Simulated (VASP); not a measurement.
**Au: single point with r2SCAN**

Crystal: Au.

```
Au
1.0
     0.00000    2.03500    2.03500
     2.03500    0.00000    2.03500
     2.03500    2.03500    0.00000
Au
1
Direct
  0.00000 0.00000 0.00000
```

```json
{
 "Program": "VASP 6.6.1",
 "Task": "single point",
 "Functional": "r2SCAN",
 "Potentials or basis": "VASP PAW PBE potentials, release 64 (Au)",
 "Cutoff": "550 eV",
 "k mesh": "12 × 12 × 12",
 "Occupations": "methfessel-paxton, width 0.1 eV",
 "Spin": "no spin polarisation"
}
```

```yaml
Pressure: 7.4 GPa
Band_gap_on_the_k_mesh: zero (an odd number of electrons rules out a gap without spin polarisation)
```

Levels at points of the mesh, in eV from the Fermi level:
| k point | band 2 | band 3 | band 4 | band 5 | band 6 | band 7 | band 8 | band 9 | band 10 | band 11 |
| --- | --- | --- | --- | --- | --- | --- | --- | --- | --- | --- |
| (0.00, 0.00, 0.00) | -4.94 | -4.94 | -4.94 | -3.38 | -3.38 | 15.37 | 19.54 | 19.54 | 19.54 | 24.86 |
| (0.50, 0.00, 0.00) | -4.99 | -4.99 | -2.10 | -2.10 | -0.79 | 3.31 | 14.86 | 18.09 | 18.09 | 26.18 |
| (0.50, 0.50, 0.00) | -7.10 | -2.16 | -1.76 | -1.76 | 1.22 | 6.18 | 10.63 | 10.63 | 18.27 | 20.82 |

Wall time 44 s on 1 thread of Intel Xeon 8481C, with other jobs on the host, peak memory 0.16 GiB.

Caveat: the cell stands under pressure; the PAW data sets were made with another functional, which shifts forces and pressure a little; spin-orbit coupling is left out, which moves the levels of the heavy elements.
